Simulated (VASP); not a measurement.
# NiO (Fm-3m) in VASP: a series of runs

NiO is run at these levels: r2SCAN; tasks: single point.

All numbers are computed with VASP 6.6.1; they aren't measurements. Logs are shortened: lines on timing, memory, paths and dates and some standing lists are left out, and cuts for length are marked.

## Step 1: The cell of the first run

It takes space group Fm-3m (No. 225, cubic). The conventional cell has a = 4.248 Å, b = 4.248 Å, c = 4.248 Å, α = 90.00°, β = 90.00°, γ = 90.00°. Ni (site symmetry m-3m) has 6 O at 2.12 Å within 2.8 Å. O (site symmetry m-3m) has 6 Ni at 2.12 Å within 2.8 Å.

## Step 2: Single point, r2SCAN, collinear spin, antiferromagnetic start

File POSCAR:

```
NiO
1.0
    4.2480618600      2.1240309300      2.1240309300
    2.1240309300      4.2480618600      2.1240309300
    2.1240309300      2.1240309300      4.2480618600
Ni O
2 2
Direct
    0.0000000000      0.0000000000      0.0000000000
    0.5000000000      0.5000000000      0.5000000000
    0.2500000000      0.2500000000      0.2500000000
    0.7500000000      0.7500000000      0.7500000000
```

File INCAR.step1:

```
SYSTEM = NiO
PREC = Accurate
ENCUT = 660
ISMEAR = -1
SIGMA = 0.0355
LREAL = .FALSE.
LASPH = .TRUE.
NELM = 200
ISPIN = 2
MAGMOM = 1.6 -1.6 0 0
LMAXMIX = 4
NBANDS = 28
GGA = PE
ALGO = Normal
EDIFF = 1E-5
LWAVE = .TRUE.
LCHARG = .FALSE.
GGA_COMPAT = .FALSE.
```

File INCAR.step2:

```
SYSTEM = NiO
PREC = Accurate
ENCUT = 660
EDIFF = 1E-6
ISMEAR = -1
SIGMA = 0.0355
LREAL = .FALSE.
LASPH = .TRUE.
NELM = 200
ALGO = Normal
ISIF = 2
LWAVE = .FALSE.
LCHARG = .FALSE.
ISPIN = 2
MAGMOM = 1.6 -1.6 0 0
LORBIT = 11
LMAXMIX = 4
METAGGA = R2SCAN
LMIXTAU = .TRUE.
NBANDS = 28
ISTART = 1
GGA_COMPAT = .FALSE.
```

File KPOINTS:

```
regular mesh
0
G
  7 7 7
  0 0 0
```

Potentials or basis: VASP PAW PBE potentials, release 64 (Ni, O).

Launch:

```console
$ cat potpaw_PBE.64/Ni/POTCAR potpaw_PBE.64/O/POTCAR > POTCAR
$ cp INCAR.step1 INCAR
$ mpirun -np 1 vasp_std > vasp.out
$ cp INCAR.step2 INCAR
$ mpirun -np 1 vasp_std > vasp.out
```

OUTCAR:

```text
SYSTEM = NiO
   PREC = Accurate
   ENCUT = 660
   EDIFF = 1E-6
   ISMEAR = -1
   LREAL = .FALSE.
   LASPH = .TRUE.
   NELM = 200
   ISIF = 2
   ISPIN = 2
   LORBIT = 11
   METAGGA = R2SCAN
   ISTART = 1

 ion  position               nearest neighbor table
   1  0.000  0.000  0.000-   4 2.12   4 2.12   4 2.12   3 2.12   3 2.12   3 2.12   2 3.00   2 3.00
                             2 3.00   2 3.00   2 3.00   2 3.00
   2  0.500  0.500  0.500-   3 2.12   3 2.12   3 2.12   4 2.12   4 2.12   4 2.12   1 3.00   1 3.00
                             1 3.00   1 3.00   1 3.00   1 3.00
   3  0.250  0.250  0.250-   1 2.12   1 2.12   1 2.12   2 2.12   2 2.12   2 2.12
   4  0.750  0.750  0.750-   2 2.12   2 2.12   2 2.12   1 2.12   1 2.12   1 2.12

  LATTYP: Found a trigonal (rhomboedric) cell.
 ALAT       =     5.2027919764
 COS(alpha) =     0.8333333333

  Lattice vectors:

 A1 = (   4.2480618600,   2.1240309300,   2.1240309300)
 A2 = (   2.1240309300,   4.2480618600,   2.1240309300)
 A3 = (   2.1240309300,   2.1240309300,   4.2480618600)

Analysis of symmetry for initial positions (statically):
=====================================================================
 Subroutine PRICEL returns following result:

  LATTYP: Found a face centered cubic cell.
 ALAT       =     4.2480618600
[... 12 lines left out ...]
 Subroutine GETGRP returns: Found 12 space group operations
 (whereof 12 operations were pure point group operations)
 out of a pool of 12 trial point group operations.

The static configuration has the point symmetry D_3d.

Analysis of symmetry for dynamics (positions and initial velocities):
=====================================================================
 Subroutine PRICEL returns following result:

  LATTYP: Found a face centered cubic cell.
 ALAT       =     4.2480618600
[... 12 lines left out ...]
 Subroutine GETGRP returns: Found 12 space group operations
 (whereof 12 operations were pure point group operations)
 out of a pool of 12 trial point group operations.

The dynamic configuration has the point symmetry D_3d.

Analysis of structural, dynamic, and magnetic symmetry:
=====================================================================
 Subroutine PRICEL returns following result:

  LATTYP: Found a face centered cubic cell.
 ALAT       =     4.2480618600
[... 12 lines left out ...]
 Subroutine GETGRP returns: Found 12 space group operations
 (whereof 12 operations were pure point group operations)
 out of a pool of 12 trial point group operations.

The overall configuration has the point symmetry D_3d.

 Subroutine INISYM returns: Found 12 space group operations
 (whereof 12 operations are pure point group operations),
 and found     2 'primitive' translations

----------------------------------------------------------------------------------------

                                     Primitive cell

  volume of cell :      19.1652

  direct lattice vectors                    reciprocal lattice vectors
     0.000000000 -2.124030930  2.124030930     0.235401468 -0.235401468  0.235401468
    -2.124030930  0.000000000  2.124030930    -0.235401468  0.235401468  0.235401468
    -2.124030930 -2.124030930  0.000000000    -0.235401468 -0.235401468 -0.235401468

  length of vectors
     3.003833348  3.003833348  3.003833348     0.407727304  0.407727304  0.407727304

  position of ions in fractional coordinates (direct lattice)
     0.000000000  0.000000000  0.000000000
     0.500000000  0.500000000  0.500000000

  ion indices of the primitive-cell ions
   primitive index   ion index
                 1           1
                 2           3

----------------------------------------------------------------------------------------

 KPOINTS: regular mesh

Automatic generation of k-mesh.
 Grid dimensions read from file:
 generate k-points for:    7    7    7

 Generating k-lattice:

  Cartesian coordinates                     Fractional coordinates (reciprocal lattice)
     0.050443172 -0.016814391 -0.016814391     0.142857143 -0.000000000 -0.000000000
    -0.016814391  0.050443172 -0.016814391    -0.000000000  0.142857143 -0.000000000
    -0.016814391 -0.016814391  0.050443172    -0.000000000 -0.000000000  0.142857143

  Length of vectors
     0.055767025  0.055767025  0.055767025

  Shift w.r.t. Gamma in fractional coordinates (k-lattice)
     0.000000000  0.000000000  0.000000000

 Subroutine IBZKPT returns following result:
 ===========================================

 Found     44 irreducible k-points:

 Following reciprocal coordinates:
            Coordinates               Weight
  0.000000  0.000000  0.000000      1.000000
  0.142857 -0.000000 -0.000000      6.000000
  0.285714 -0.000000 -0.000000      6.000000
  0.428571 -0.000000 -0.000000      6.000000
  0.142857  0.142857  0.000000      6.000000
  0.285714  0.142857 -0.000000     12.000000
[... 16 lines left out ...]
  0.285714  0.285714  0.142857      6.000000
  0.428571  0.285714  0.142857     12.000000
 [... further k-points ...]
   k-points           NKPTS =     44   k-points in BZ     NKDIM =     44   number of bands    NBANDS=     28
   number of dos      NEDOS =    301   number of ions     NIONS =      4
   total plane-waves  NPLWV = 110592
   dimension x,y,z NGX =    48 NGY =   48 NGZ =   48
   dimension x,y,z NGXF=    96 NGYF=   96 NGZF=   96
   ions per type =               2   2
   NGX,Y,Z   is equivalent  to a cutoff of  15.34, 15.34, 15.34 a.u.
   NGXF,Y,Z  is equivalent  to a cutoff of  30.68, 30.68, 30.68 a.u.
 SYSTEM =  NiO
   PREC   = accura    normal or accurate (medium, high low for compatibility)
   ISTART =      1    job   : 0-new  1-cont  2-samecut
   ICHARG =      0    charge: 1-file 2-atom 10-const
   ISPIN  =      2    spin polarized calculation?
   LNONCOLLINEAR =      F non collinear calculations
   LSORBIT =      F    spin-orbit coupling
   LASPH  =      T    aspherical Exc in radial PAW
   ENCUT  =  660.0 eV  48.51 Ry    6.96 a.u.  10.90 10.90 10.90*2*pi/ulx,y,z
   NELM   =    200;   NELMIN=  2; NELMDL=  0     # of ELM steps
   EDIFF  = 0.1E-05   stopping-criterion for ELM
   LREAL  =      F    real-space projection
   EDIFFG = 0.1E-04   stopping-criterion for IOM
   NSW    =      0    number of steps for IOM
   IBRION =     -1    ionic relax: 0-MD 1-quasi-New 2-CG
   NFREE  =      0    steps in history (QN), initial steepest desc. (CG)
   ISIF   =      2    stress and relaxation
   ISYM   =      2    0-nonsym 1-usesym 2-fastsym
   POTIM  = 0.5000    time-step for ionic-motion
   TEBEG  =    0.0;   TEEND  =   0.0 temperature during run
   PSTRESS=    0.0 pullay stress
   NELECT =      32.0000    total number of electrons
   NUPDOWN=      -1.0000    fix difference up-down
   EMIN   =  10.00;   EMAX   =-10.00  energy-range for DOS
   EFERMI =   0.00;   METHOD = LEGACY
   ISMEAR =    -1;   SIGMA  =   0.04  broadening in eV -4-tet -1-fermi 0-gaus
   EFERMI_NEDOS =   21; number of points for ismear=-14 and -15
   IALGO  =     38    algorithm
   IMIX   =      4    mixing-type and parameters
     AMIX     =   0.40;   BMIX     =  1.00
     AMIX_MAG =   1.60;   BMIX_MAG =  1.00
  volume/ion in A,a.u.               =       9.58        64.67
  Fermi-wavevector in a.u.,A,eV,Ry     =   1.541502  2.913016 32.330535  2.376227
  Thomas-Fermi vector in A             =   2.647439
   LORBIT       =     11    0 simple, 1 ext, 2 COOP (PROOUT), +10 PAW based schemes
   METAGGA = R2SCAN    functional components
   LHFCALC =     F    Hartree Fock is set to
   AEXX    =    0.0000 exact exchange contribution
   IVDW    =     0    specifies the selected vdW correction
   LEPSILON=     F    determine dielectric tensor
   LRPA    =     F    only Hartree local field effects (RPA)
 spin polarized calculation
  energy-cutoff  :      660.00
  volume of cell :       38.33
 maximum number of plane-waves:      1490
 NGX is ok and might be reduce to    48

 number of electron      32.0000007 magnetization      -0.0000000

 number of electron      32.0000007 magnetization       0.0000000

 Free energy of the ion-electron system (eV)
  ---------------------------------------------------
  ext. energy  EPLUGINS =         0.00000000
  ---------------------------------------------------
  free energy    TOTEN  =       -40.49319717 eV

  energy without entropy =      -40.49319717  energy(sigma->0) =      -40.49319717

 E-fermi :   6.7947     XC(G=0): -13.0846

 val. band max:        6.0284694180   @ k =   0.2857   0.2857   0.1429
 cond. band min:       8.4218374518   @ k =  -0.4286   0.2857   0.2857
 fundamental gap:      2.3933680337
 Fermi energy:         6.7946931799

 spin component 1

 k-point     1 :       0.0000    0.0000    0.0000
  band No.  band energies     occupation
      1     -13.6611      1.00000
      2     -12.4323      1.00000
      3      -0.7319      1.00000
      4       1.4400      1.00000
      5       1.4400      1.00000
      6       4.0591      1.00000
[... 733 lines left out ...]
     27      26.0310      0.00000
     28      27.4971      0.00000

 [... further k-points ...]

 spin component 2

 k-point     1 :       0.0000    0.0000    0.0000
  band No.  band energies     occupation
      1     -13.6611      1.00000
      2     -12.4323      1.00000
      3      -0.7319      1.00000
      4       1.4400      1.00000
      5       1.4400      1.00000
      6       4.0591      1.00000
[... 733 lines left out ...]
     27      26.0310      0.00000
     28      27.4971      0.00000

 [... further k-points ...]

------------------------ aborting loop because EDIFF is reached ----------------------------------------

  FORCE on cell =-STRESS in cart. coord.  units (eV):
  Direction    XX          YY          ZZ          XY          YZ          ZX
  --------------------------------------------------------------------------------------
  -------------------------------------------------------------------------------------
  Total       -2.8486935     -2.8486935     -2.8486935     -0.0381834     -0.0381834     -0.0381834
  in kB     -119.0731394   -119.0731394   -119.0731394     -1.5960381     -1.5960381     -1.5960381
  external PRESSURE =    -119.0731394 kB  Pullay stress =       0.0000000 kB

 VOLUME and BASIS-vectors are now :
 -----------------------------------------------------------------------------
  energy-cutoff  :      660.00
  volume of cell :       38.33
      direct lattice vectors                 reciprocal lattice vectors
     4.248061860  2.124030930  2.124030930     0.353102203 -0.117700734 -0.117700734
     2.124030930  4.248061860  2.124030930    -0.117700734  0.353102203 -0.117700734
     2.124030930  2.124030930  4.248061860    -0.117700734 -0.117700734  0.353102203

 POSITION                                       TOTAL-FORCE (eV/Angst)
 -----------------------------------------------------------------------------------
      0.00000      0.00000      0.00000        -0.000000     -0.000000      0.000000
      4.24806      4.24806      4.24806        -0.000000      0.000000     -0.000000
      2.12403      2.12403      2.12403         0.000000     -0.000000      0.000000
      6.37209      6.37209      6.37209        -0.000000      0.000000      0.000000
 -----------------------------------------------------------------------------------
    total drift:                                0.000000     -0.000000     -0.000000

  FREE ENERGIE OF THE ION-ELECTRON SYSTEM (eV)
  ---------------------------------------------------
  free  energy   TOTEN  =       -40.4931971665 eV

  energy  without entropy=      -40.4931971665  energy(sigma->0) =      -40.49319717

 total charge

# of ion       s       p       d       tot
------------------------------------------
    1        0.316   0.376   8.166   8.858
    2        0.316   0.376   8.166   8.858
    3        1.555   3.452   0.000   5.007
    4        1.555   3.452   0.000   5.007
--------------------------------------------------
tot          3.743   7.654  16.333  27.730

 magnetization (x)

# of ion       s       p       d       tot
------------------------------------------
    1       -0.006  -0.011   1.597   1.580
    2        0.006   0.011  -1.597  -1.580
    3        0.000   0.000   0.000   0.000
    4        0.000   0.000   0.000   0.000
--------------------------------------------------
tot          0.000   0.000   0.000   0.000
```

Wall time 43 min (1 thread of Oxide Virtual Turin-like, shared host); peak memory 0.46 GiB.

Results:

```yaml
Free_energy: -40.4932 eV
Pressure: -11.9 GPa
Band_gap_on_the_k_mesh: 2.39 eV
Net_moment: 0.00 μB per cell
Site_moments: Ni +1.58, -1.58; O +0.00 μB
Valence_electrons_inside_the_program's_atomic_spheres: Ni 8.86; O 5.01
```

Caveat: the cell stands under tension; the PAW data sets were made with another functional, which shifts forces and pressure a little; an odd mesh through Γ misses points on the zone boundary, where band edges can lie.

## Step 3: Single point, r2SCAN, collinear spin, antiferromagnetic start

POSCAR is that of step 2.

File INCAR.step1:

```
PREC = Accurate ; ENCUT = 660
ISMEAR = -1 ; SIGMA = 0.0355
LREAL = F ; LASPH = T
NELM = 200 ; ISPIN = 2
MAGMOM = 1.6 -1.6 0 0 ; LMAXMIX = 4
NBANDS = 28 ; GGA = PE
ALGO = Normal ; EDIFF = 1E-5
LWAVE = T ; LCHARG = F
GGA_COMPAT = F
```

File INCAR.step2:

```
PREC = Accurate ; ENCUT = 660
EDIFF = 1E-6 ; ISMEAR = -1
SIGMA = 0.0355 ; LREAL = F
LASPH = T ; NELM = 200
ALGO = Normal ; ISIF = 2
LWAVE = F ; LCHARG = F
ISPIN = 2 ; MAGMOM = 1.6 -1.6 0 0
LORBIT = 11 ; LMAXMIX = 4
METAGGA = R2SCAN ; LMIXTAU = T
NBANDS = 28 ; ISTART = 1
GGA_COMPAT = F
```

File KPOINTS:

```
Automatic mesh
0
Gamma
  7 7 7
  0.5 0.5 0.5
```

Potentials or basis: VASP PAW PBE potentials, release 64 (Ni, O).

Launch:

```console
$ cat potpaw_PBE.64/Ni/POTCAR potpaw_PBE.64/O/POTCAR > POTCAR
$ cp INCAR.step1 INCAR
$ mpirun -np 1 vasp_std > vasp.out
$ cp INCAR.step2 INCAR
$ mpirun -np 1 vasp_std > vasp.out
```

Wall time 42 min (1 thread of Oxide Virtual Turin-like, shared host); peak memory 0.46 GiB.

Results (log left out):

```
Free energy                                           : -40.4932 eV
Pressure                                              : -11.9 GPa
Band gap on the k mesh                                : 2.36 eV
Net moment                                            : 0.00 μB per cell
Site moments                                          : Ni +1.58, -1.58; O +0.00 μB
Valence electrons inside the program's atomic spheres : Ni 8.86; O 5.01
```

Stress tensor (GPa, compression positive):
```
-11.90  -0.16  -0.16
 -0.16 -11.90  -0.16
 -0.16  -0.16 -11.90
```

Levels at points of the mesh, in eV from the valence-band top:
Spin up:
```
           k point  band 13  band 14  band 15  band 16  band 17  band 18  band 19  band 20
(0.50, 0.50, 0.50)    -0.80    -0.65    -0.05    -0.05     2.84     2.85     5.56     5.81
```
Spin down:
```tsv
k point	band 14	band 15	band 16	band 17	band 18	band 19
(0.50, 0.50, 0.50)	-0.65	-0.05	-0.05	2.84	2.85	5.56
```

Caveat: the cell stands under tension; the PAW data sets were made with another functional, which shifts forces and pressure a little; a shifted mesh leaves out Γ, where band edges can lie.

## Step 4: Single point, r2SCAN, collinear spin, antiferromagnetic start

POSCAR is that of step 3.

File INCAR.step1:

```
SYSTEM = NiO
ALGO = Normal ; EDIFF = 1E-5
ENCUT = 660 ; GGA = PE
GGA_COMPAT = .FALSE. ; ISMEAR = -4
ISPIN = 2 ; LASPH = .TRUE.
LCHARG = .FALSE. ; LMAXMIX = 4
LREAL = .FALSE. ; LWAVE = .TRUE.
MAGMOM = 1.6 -1.6 0 0 ; NBANDS = 28
NELM = 200 ; PREC = Accurate
SIGMA = 0.1
```

File INCAR.step2:

```
SYSTEM = NiO
ALGO = Normal ; EDIFF = 1E-6
ENCUT = 660 ; GGA_COMPAT = .FALSE.
ISIF = 2 ; ISMEAR = -4
ISPIN = 2 ; ISTART = 1
LASPH = .TRUE. ; LCHARG = .FALSE.
LMAXMIX = 4 ; LMIXTAU = .TRUE.
LORBIT = 11 ; LREAL = .FALSE.
LWAVE = .FALSE. ; MAGMOM = 1.6 -1.6 0 0
METAGGA = R2SCAN ; NBANDS = 28
NELM = 200 ; PREC = Accurate
SIGMA = 0.1
```

File KPOINTS:

```
k-points
0
G
  7 7 7
  0 0 0
```

Launch:

```console
$ cat potpaw_PBE.64/Ni/POTCAR potpaw_PBE.64/O/POTCAR > POTCAR
$ cp INCAR.step1 INCAR
$ mpirun -np 1 vasp_std > vasp.out
$ cp INCAR.step2 INCAR
$ mpirun -np 1 vasp_std > vasp.out
```

It took 42 min on 1 thread of Oxide Virtual Turin-like, shared host; peak memory 0.48 GiB.

The run converged. Its results:

```
Free energy                                           : -40.4932 eV
Pressure                                              : -11.9 GPa
Band gap on the k mesh                                : 2.39 eV
Net moment                                            : 0.00 μB per cell
Site moments                                          : Ni +1.58, -1.58; O +0.00 μB
Valence electrons inside the program's atomic spheres : Ni 8.86; O 5.01
```

Stress tensor (GPa, compression positive):
```
-11.91  -0.16  -0.16
 -0.16 -11.91  -0.16
 -0.16  -0.16 -11.91
```

Levels at points of the mesh, in eV from the valence-band top:
Spin up:
```csv
k point,band 14,band 15,band 16,band 17,band 18,band 19
"(0.00, 0.00, 0.00)",-0.49,-0.49,-0.40,2.91,3.16,3.16
```
Spin down:
```csv
k point,band 12,band 13,band 14,band 15,band 16,band 17,band 18,band 19,band 20,band 21
"(0.00, 0.00, 0.00)",-1.44,-1.44,-0.49,-0.49,-0.40,2.91,3.16,3.16,7.13,11.54
```

Caveat: the cell stands under tension; the PAW data sets were made with another functional, which shifts forces and pressure a little; an odd mesh through Γ misses points on the zone boundary, where band edges can lie.

## Step 5: The runs side by side

| k mesh | smearing | gap on the mesh (eV) | pressure (GPa) | moment (μB) |
| --- | --- | --- | --- | --- |
| 7 × 7 × 7 | fermi-dirac 0.0355 eV | 2.39 | -11.9 | 0.00 |
| 7 × 7 × 7, shifted | fermi-dirac 0.0355 eV | 2.36 | -11.9 | 0.00 |
| 7 × 7 × 7 | tetrahedron | 2.39 | -11.9 | 0.00 |

Alike in all rows: task single point; level r2SCAN; potentials or basis VASP PAW PBE potentials, release 64 (Ni, O); spin collinear, antiferromagnetic start; cell as given; cutoff (eV) 660.

Caveats: the cell stands under tension; the PAW data sets were made with another functional, which shifts forces and pressure a little; an odd mesh through Γ misses points on the zone boundary, where band edges can lie (at least some runs); a shifted mesh leaves out Γ, where band edges can lie (at least some runs).

Absolute energies hang on the potentials; compare differences alone.
